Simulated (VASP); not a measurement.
# CaO (P1) in VASP: a series of runs, part 2 of 2

VASP 6.6.1. The steps go on from the part before.

### Step 3. Single point, PBE

This run uses another cell than the first one, of 13.93 Å³/atom.

INCAR

```
SYSTEM = CaO
PREC = Accurate
ENCUT = 520
EDIFF = 1E-6
ISMEAR = -1
SIGMA = 0.112
LREAL = Auto
LASPH = .True.
NELM = 100
ALGO = Normal
ISIF = 2
LWAVE = .False.
LCHARG = .True.
GGA = PE
LELF = .True.
LVHAR = .True.
NBANDS = 78
```

KPOINTS

```
Automatic mesh
0
Gamma
  2 2 2
  0 0 0
```

POSCAR

```
CaO
1.0
    0.0000000000      4.8120830000      4.8120830000
    4.8120830000      0.0000000000      4.8120830000
    4.8120830000      4.8120830000      0.0000000000
Ca O
8 8
Direct
    0.0028597803      0.0059702836     -0.0176932734
   -0.0082865362     -0.0004855486      0.4974859120
   -0.0020264613      0.4589809652      0.0383007733
   -0.0103845881      0.5228057164      0.4967419515
    0.5065301243     -0.0155215527      0.0074514509
    0.4999543857     -0.0035146942      0.4827094628
    0.5041059142      0.5031720151      0.0064875232
    0.4559333245      0.5027049617      0.5201828397
    0.2497030912      0.2726503263      0.2432204515
    0.2412014714      0.2269298971      0.7825722250
    0.2785534871      0.7466004847      0.2503091696
    0.2393498824      0.7060070452      0.7839603972
    0.7448915574      0.2151459150      0.2300139046
    0.7282109432      0.3171303363      0.6852035802
    0.7324508950      0.7731116649      0.2742021490
    0.7709021228      0.7373569824      0.7436731661
```

Potentials or basis: VASP PAW PBE potentials, release 64 (Ca_sv, O).

On the command line:

```bash
$ cat potpaw_PBE.64/Ca_sv/POTCAR potpaw_PBE.64/O/POTCAR > POTCAR
$ mpirun -np 1 vasp_std > vasp.out
```

OUTCAR:

```text
SYSTEM = CaO
   PREC = Accurate
   ENCUT = 520
   EDIFF = 1E-6
   ISMEAR = -1
   LREAL = Auto
   LASPH = .True.
   NELM = 100
   ISIF = 2
   GGA = PE

 ion  position               nearest neighbor table
   1  0.003  0.006  0.982-  13 2.21  10 2.22  12 2.42  15 2.44
   2  0.992  1.000  0.497-  16 2.33  11 2.42  14 2.47  13 2.49   9 2.56   3 3.13
   3  0.998  0.459  0.038-   9 2.22  10 2.35  12 2.35  13 2.42  16 2.52   2 3.13
   4  0.990  0.523  0.497-  16 2.22  14 2.28  15 2.31   9 2.42  11 2.48
   5  0.507  0.984  0.007-  11 2.24  10 2.36  15 2.39  16 2.46   9 2.53
   6  0.500  0.996  0.483-  15 2.08  13 2.24   9 2.37  16 2.56  10 2.56
   7  0.504  0.503  0.006-  13 2.27   9 2.34  11 2.35  12 2.37  16 2.41  14 2.49
[... 852 lines left out ...]
  external PRESSURE =      53.3451790 kB  Pullay stress =       0.0000000 kB

 VOLUME and BASIS-vectors are now :
 -----------------------------------------------------------------------------
  energy-cutoff  :      520.00
  volume of cell :      222.86
      direct lattice vectors                 reciprocal lattice vectors
     0.000000000  4.812083000  4.812083000    -0.103905107  0.103905107  0.103905107
     4.812083000  0.000000000  4.812083000     0.103905107 -0.103905107  0.103905107
     4.812083000  4.812083000  0.000000000     0.103905107  0.103905107 -0.103905107

 POSITION                                       TOTAL-FORCE (eV/Angst)
 -----------------------------------------------------------------------------------
      4.75567      4.74070      0.04249        -0.597972      0.173343     -0.711390
      7.20369      7.16615      9.58195         0.414024      0.151477     -0.157517
      2.39296      4.98664      7.01099         0.312049     -0.956435      0.983870
      4.90615      7.15248      7.27790        -0.640107     -0.106456     -0.543421
      4.77325      2.47332      7.17486         0.033944     -0.324946      0.704088
      7.11801      4.72866      7.20099         1.466474      0.394734     -0.422263
[... 8 lines left out ...]
      5.03976      4.84410      7.24489        -2.170054     -0.646038     -0.023201
      7.12684      7.28826      7.25787         1.134320     -0.030039      0.031814
 -----------------------------------------------------------------------------------
    total drift:                               -0.002996      0.002523     -0.002119

  FREE ENERGIE OF THE ION-ELECTRON SYSTEM (eV)
  ---------------------------------------------------
  free  energy   TOTEN  =      -100.2614525309 eV

  energy  without entropy=     -100.2614523411  energy(sigma->0) =     -100.26145244
```

OSZICAR:

```text
N       E                     dE             d eps       ncg     rms          rms(c)
DAV:   1     0.155243453690E+04    0.15524E+04   -0.65366E+04  1248   0.169E+03
DAV:   2     0.340825698258E+02   -0.15184E+04   -0.14778E+04  1468   0.512E+02
DAV:   3    -0.108435570147E+03   -0.14252E+03   -0.14162E+03  1650   0.149E+02
DAV:   4    -0.114763349695E+03   -0.63278E+01   -0.63112E+01  1904   0.307E+01
DAV:   5    -0.115188730991E+03   -0.42538E+00   -0.42519E+00  1872   0.580E+00    0.248E+01
DAV:   6    -0.100061857372E+03    0.15127E+02   -0.92295E+01  1630   0.359E+01    0.101E+01
DAV:   7    -0.100278888837E+03   -0.21703E+00   -0.11113E+01  1560   0.122E+01    0.527E+00
DAV:   8    -0.100288059223E+03   -0.91704E-02   -0.14626E+00  1648   0.506E+00    0.168E+00
DAV:   9    -0.100252572498E+03    0.35487E-01   -0.52050E-01  1672   0.255E+00    0.407E-01
DAV:  10    -0.100260197995E+03   -0.76255E-02   -0.60281E-02  1816   0.889E-01    0.200E-01
DAV:  11    -0.100261416172E+03   -0.12182E-02   -0.93979E-03  1840   0.313E-01    0.194E-01
DAV:  12    -0.100261376556E+03    0.39616E-04   -0.24489E-03  1544   0.186E-01    0.563E-02
DAV:  13    -0.100261483889E+03   -0.10733E-03   -0.35606E-04  1744   0.841E-02    0.454E-02
DAV:  14    -0.100261450879E+03    0.33010E-04   -0.23576E-04  1472   0.554E-02    0.739E-03
DAV:  15    -0.100261453163E+03   -0.22836E-05   -0.34307E-05  1600   0.207E-02    0.518E-03
DAV:  16    -0.100261452531E+03    0.63175E-06   -0.27401E-06  1144   0.746E-03
   1 F= -.10026145E+03 E0= -.10026145E+03  d E =-.189797E-06
```

It took 11 min on 1 thread of AMD EPYC 7R43 (Zen 3), shared host; peak memory 0.37 GiB.

What came out:

- Free energy: -100.2615 eV
- Pressure: 5.3 GPa
- Largest force: 2.700 eV/Å
- Band gap on the k mesh: 3.66 eV

Forces on the atoms (eV/Å):
```
Ca  -0.598  0.173 -0.711
Ca   0.414  0.151 -0.158
Ca   0.312 -0.956  0.984
Ca  -0.640 -0.106 -0.543
Ca   0.034 -0.325  0.704
Ca   1.466  0.395 -0.422
Ca  -0.757 -1.004 -0.170
Ca  -0.030  1.130  0.226
O   -0.339  0.694 -0.971
O   -0.286 -0.361  0.472
O    0.288 -1.313 -0.357
O    0.799 -1.078  0.810
O    1.184  0.853  1.004
O   -0.811  2.422 -0.876
O   -2.170 -0.646 -0.023
O    1.134 -0.030  0.032
```

Stress tensor (GPa, compression positive):
```
 5.42 -0.43  0.15
-0.43  5.74  0.14
 0.15  0.14  4.84
```

Caveat: the k points lie up to 0.57 Å⁻¹ apart; the atoms stand as in a frame of molecular dynamics; forces of over 1 eV/Å act on the atoms, so gaps and moduli don't describe the material at rest.

### Step 4. Single point, PBE

This run uses another cell than the first one, of 14.41 Å³/atom.

INCAR

```
PREC     = Accurate       # precision mode
ENCUT    = 520            # plane-wave cutoff, eV
EDIFF    = 1E-6           # SCF threshold, eV
ISMEAR   = -1             # smearing method
SIGMA    = 0.112          # smearing width, eV
LREAL    = Auto         
LASPH    = T              # aspherical terms in the spheres
NELM     = 60             # most SCF steps
ALGO     = Normal         # electronic algorithm
ISIF     = 2              # what is computed and relaxed
LWAVE    = F              # write WAVECAR
LCHARG   = F              # write CHGCAR
GGA      = PE             # functional
NBANDS   = 78             # bands
```

KPOINTS

```
Automatic mesh
0
Gamma
  2 2 2
```

POSCAR

```
CaO
1.0
    0.0000000000      4.8670620000      4.8670620000
    4.8670620000      0.0000000000      4.8670620000
    4.8670620000      4.8670620000      0.0000000000
Ca O
8 8
Direct
    0.0038405099      0.0045470964     -0.0345220587
   -0.0099378229      0.0072657796      0.4965985640
    0.0007109012      0.4735255068      0.0329173945
   -0.0240399650      0.5301317304      0.4945318141
    0.5157772800     -0.0307103135      0.0076271886
    0.4855907938     -0.0124369692      0.4876191222
    0.4978951367      0.5170855641     -0.0153670736
    0.4464983187      0.5077356730      0.5375801664
    0.2265271122      0.2424759537      0.2813131413
    0.2563412999      0.2251335611      0.7755808330
    0.2525772222      0.7590199180      0.2386164384
    0.2008215634      0.7476816609      0.7640804658
    0.7600112758      0.2311661532      0.2421353991
    0.7511062115      0.2973716998      0.7002821209
    0.7452311066      0.7424501681      0.2415225037
    0.7558734612      0.7666432028      0.7303782035
```

On the command line:

```bash
$ cat potpaw_PBE.64/Ca_sv/POTCAR potpaw_PBE.64/O/POTCAR > POTCAR
$ mpirun -np 1 vasp_std > vasp.out
```

Run time: 8.8 min. Hardware: 1 thread of AMD EPYC 7R43 (Zen 3), shared host; peak memory 0.38 GiB.

It converged, with:

```
Free energy            : -100.8718 eV
Pressure               : 0.6 GPa
Largest force          : 1.824 eV/Å
Band gap on the k mesh : 3.57 eV
```

Forces on the atoms (eV/Å):
```
Ca   1.512  0.473  0.043
Ca   0.040 -0.984 -0.299
Ca  -0.256 -0.638 -0.554
Ca  -0.714  0.335  0.196
Ca   0.175 -1.196  0.126
Ca   0.831  0.424  1.367
Ca   0.057  0.985 -0.458
Ca  -1.795  0.181  0.269
O   -0.529  0.041  1.004
O   -0.108 -0.614  0.238
O   -0.351  0.149 -0.353
O   -0.423  0.929  1.031
O    0.095 -0.902 -0.289
O    0.683  0.761 -1.264
O    0.659  0.111  0.145
O    0.126 -0.056 -1.203
```

Stress tensor (GPa, compression positive):
```
 0.40  0.09 -0.12
 0.09  0.45 -0.10
-0.12 -0.10  0.95
```

Levels at points of the mesh, in eV from the valence-band top:
```tsv
k point	band 60	band 61	band 62	band 63	band 64	band 65	band 66	band 67	band 68	band 69
(0.00, 0.00, 0.00)	-0.39	-0.35	-0.11	-0.06	0.00	3.57	3.60	3.64	4.13	5.80
(0.50, 0.00, 0.00)	-0.70	-0.63	-0.56	-0.38	-0.37	4.67	4.80	4.99	5.21	5.25
(0.00, 0.50, 0.00)	-0.72	-0.64	-0.60	-0.44	-0.31	4.80	4.83	4.90	5.16	5.29
(0.00, 0.00, 0.50)	-0.73	-0.65	-0.52	-0.46	-0.33	4.81	4.83	4.92	5.07	5.29
(0.50, 0.50, 0.50)	-0.68	-0.62	-0.57	-0.36	-0.31	4.69	4.83	4.93	5.17	5.37
(0.50, 0.50, 0.00)	-0.60	-0.39	-0.31	-0.28	-0.19	4.45	4.64	5.50	5.58	5.58
(0.00, 0.50, 0.50)	-0.64	-0.39	-0.35	-0.33	-0.27	4.38	4.75	5.40	5.58	5.69
(0.50, 0.00, 0.50)	-0.64	-0.41	-0.37	-0.26	-0.19	4.41	4.53	5.48	5.60	5.68
```

Caveat: the k points lie up to 0.56 Å⁻¹ apart; the atoms stand as in a frame of molecular dynamics; forces of over 1 eV/Å act on the atoms, so gaps and moduli don't describe the material at rest.

### Step 5. Single point, PBE

This run uses another cell than the first one, of 14.79 Å³/atom.

INCAR

```
ALGO = Normal
EDIFF = 1E-6
ENCUT = 520
GGA = PE
ISIF = 2
ISMEAR = -1
LASPH = True
LCHARG = True
LELF = True
LREAL = Auto
LVHAR = True
LWAVE = False
NBANDS = 78
NELM = 100
PREC = Accurate
SIGMA = 0.112
```

KPOINTS

```
k-points
0
Gamma
  2 2 2
```

POSCAR

```
CaO
1.0
    0.0000000000      4.9097630000      4.9097630000
    4.9097630000      0.0000000000      4.9097630000
    4.9097630000      4.9097630000      0.0000000000
Ca O
8 8
Direct
   -0.0120216597      0.0278757855     -0.0247536388
   -0.0239482028      0.0279249732      0.4842217435
   -0.0036992621      0.5004953396      0.0089832238
   -0.0065776087      0.5261774346      0.4914056951
    0.5037732982     -0.0285202157     -0.0039552826
    0.4799471991     -0.0095328430      0.4968767332
    0.5018319622      0.5239686722     -0.0072349724
    0.4736205190      0.4980860583      0.5222283642
    0.2559592999      0.2338305332      0.2504015978
    0.2714215533      0.2339716805      0.7480366160
    0.2309175616      0.7667857899      0.2144968097
    0.2516769139      0.7302407469      0.7357342910
    0.7408528681      0.2814127688      0.2293699309
    0.7453532889      0.2732243899      0.7594718930
    0.7340763699      0.7357424381      0.2553166008
    0.7501160443      0.7346218137      0.7693575026
```

On the command line:

```bash
$ cat potpaw_PBE.64/Ca_sv/POTCAR potpaw_PBE.64/O/POTCAR > POTCAR
$ mpirun -np 1 vasp_std > vasp.out
```

Wall time 9.6 min (1 thread of AMD EPYC 7R43 (Zen 3), shared host); peak memory 0.39 GiB.

The run converged. Its results:

- Free energy: -101.2000 eV
- Pressure: -2.0 GPa
- Largest force: 1.613 eV/Å
- Band gap on the k mesh: 3.65 eV

Forces in eV/Å, atoms in the order of the input:
```
Ca   0.170  0.466 -0.275
Ca  -0.154  0.342  0.166
Ca  -0.132  0.188  0.153
Ca  -0.499 -0.111 -0.550
Ca   1.381 -0.069  0.516
Ca  -0.018 -0.315  0.541
Ca  -0.850  0.050 -1.370
Ca  -0.924  0.284  0.596
O    0.463 -0.197 -0.340
O   -0.056 -0.655 -0.397
O    0.792  0.559 -0.241
O    1.236 -0.364  0.453
O   -0.285  0.826 -0.665
O   -1.062 -0.532 -0.147
O    0.352  0.239  0.561
O   -0.413 -0.711  0.999
```

Stress tensor (GPa, compression positive):
```
-1.76 -0.03  0.21
-0.03 -2.48 -0.21
 0.21 -0.21 -1.75
```

Levels at points of the mesh, in eV from the valence-band top:
```csv
k point,band 62,band 63,band 64,band 65,band 66,band 67
"(0.00, 0.00, 0.00)",-0.04,-0.02,0.00,3.65,3.71,3.78
"(0.50, 0.00, 0.00)",-0.52,-0.46,-0.42,4.85,4.92,5.17
"(0.00, 0.50, 0.00)",-0.53,-0.47,-0.36,4.81,5.01,5.12
"(0.00, 0.00, 0.50)",-0.54,-0.48,-0.42,4.86,5.01,5.09
"(0.50, 0.50, 0.50)",-0.53,-0.43,-0.36,4.88,5.05,5.08
"(0.50, 0.50, 0.00)",-0.30,-0.27,-0.23,4.54,4.71,5.56
"(0.00, 0.50, 0.50)",-0.28,-0.26,-0.23,4.59,4.74,5.58
"(0.50, 0.00, 0.50)",-0.28,-0.24,-0.22,4.58,4.68,5.58
```

Caveat: the k points lie up to 0.55 Å⁻¹ apart; the atoms stand as in a frame of molecular dynamics; forces of over 1 eV/Å act on the atoms, so gaps and moduli don't describe the material at rest. A hybrid or GW would open this gap; PBE tends to underestimate it.

### Step 6. Overview

```tsv
level	cell	smearing	gap on the mesh (eV)	pressure (GPa)	largest force (eV/Å)
PBEsol	a = 6.790 Å, angles 60.0°, 16 atoms, atomic positions A	fermi-dirac 0.026 eV	3.53	-1.1	1.16
PBE	a = 6.805 Å, angles 60.0°, 16 atoms, atomic positions B	fermi-dirac 0.112 eV	3.66	5.3	2.70
PBE	a = 6.883 Å, angles 60.0°, 16 atoms, atomic positions C	fermi-dirac 0.112 eV	3.57	0.6	1.82
PBE	a = 6.943 Å, angles 60.0°, 16 atoms, atomic positions D	fermi-dirac 0.112 eV	3.65	-2.0	1.61
```

Alike in all rows: task single point; potentials or basis VASP PAW PBE potentials, release 64 (Ca_sv, O); no spin polarisation; k mesh 2 × 2 × 2; cutoff (eV) 520.

Caveats: all runs use coarse meshes; the atoms stand as in a frame of molecular dynamics; forces of over 1 eV/Å act on the atoms, so gaps and moduli don't describe the material at rest (at least some runs); the PAW data sets were made with another functional, which shifts forces and pressure a little (at least some runs).

Total energies depend on the potentials used, so only differences within one code and one set of settings carry meaning.
